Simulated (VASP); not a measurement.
CO2: electric field gradients with PBE

Crystal: CO2.

```
C O
1.0
     5.49707    0.00000    0.00000
     0.00000    5.49707    0.00000
     0.00000    0.00000    5.49707
C O
4 8
Direct
  0.00000 0.00000 0.00000
  0.50000 0.00000 0.50000
  0.50000 0.50000 0.00000
  0.00000 0.50000 0.50000
  0.12254 0.12254 0.12254
  0.37746 0.87746 0.62254
  0.62254 0.37746 0.87746
  0.87746 0.62254 0.37746
  0.87746 0.87746 0.87746
  0.62254 0.12254 0.37746
  0.37746 0.62254 0.12254
  0.12254 0.37746 0.62254
```

```json
{
 "Program": "VASP 6.6.1",
 "Task": "electric field gradients",
 "Functional": "PBE",
 "Potentials or basis": "VASP PAW PBE potentials, release 64 (C_h, O_h)",
 "Cutoff": "1000 eV",
 "k mesh": "4 × 4 × 4",
 "Occupations": "fermi-dirac, width 0.05 eV",
 "Spin": "no spin polarisation",
 "Dipole correction": "no",
 "Further INCAR settings": "ALGO = Normal; EDIFF = 1e-08; NBANDS = 44"
}
```

```
Pressure                                : 2.5 GPa
Largest force                           : 0.125 eV/Å
Band gap on the k mesh                  : 6.87 eV
Largest electric field gradient by atom : C -51.2; O +66.7 V/Å²
```

Forces in eV/Å, atoms in the order of the input:
```
C    0.000  0.000  0.000
C    0.000  0.000  0.000
C    0.000  0.000  0.000
C    0.000  0.000  0.000
O    0.072  0.072  0.072
O   -0.072 -0.072  0.072
O    0.072 -0.072 -0.072
O   -0.072  0.072 -0.072
O   -0.072 -0.072 -0.072
O    0.072  0.072 -0.072
O   -0.072  0.072  0.072
O    0.072 -0.072  0.072
```

Levels at points of the mesh, in eV from the valence-band top:
```
           k point  band 29  band 30  band 31  band 32  band 33  band 34  band 35  band 36
(0.00, 0.00, 0.00)    -0.23    -0.23     0.00     0.00     6.87     7.99     7.99     7.99
(0.50, 0.00, 0.00)    -0.34    -0.34    -0.08    -0.08     7.92     7.92     8.18     8.18
(0.50, 0.50, 0.00)    -0.31    -0.31    -0.31    -0.31     7.92     7.92     7.92     7.92
(0.50, 0.50, 0.50)    -0.36    -0.36    -0.36    -0.36     7.91     7.91     7.91     7.91
```

Electric field gradients, principal values (V/Å²):
```
atom    least   middle  greatest (by size)
 1 C   25.619   25.619             -51.238
 2 C   25.619   25.619             -51.238
 3 C   25.619   25.619             -51.238
 4 C   25.619   25.619             -51.238
 5 O  -33.327  -33.327              66.655
 6 O  -33.327  -33.327              66.655
 7 O  -33.327  -33.327              66.655
 8 O  -33.327  -33.327              66.655
 9 O  -33.327  -33.327              66.655
10 O  -33.327  -33.327              66.655
11 O  -33.327  -33.327              66.655
12 O  -33.327  -33.327              66.655
```

Run time: 3.9 min on 1 thread of AMD EPYC 7R13 Processor (Zen 3), on a shared host, peak memory 0.55 GiB.

Caveat: this functional lacks dispersion, which holds the molecules together, so the pressure and a relaxed volume are unreliable; without QUAD_EFG the Cq values of the log hold for a quadrupole moment of 1 mb, not for the nuclei. A k mesh can miss the band edges.
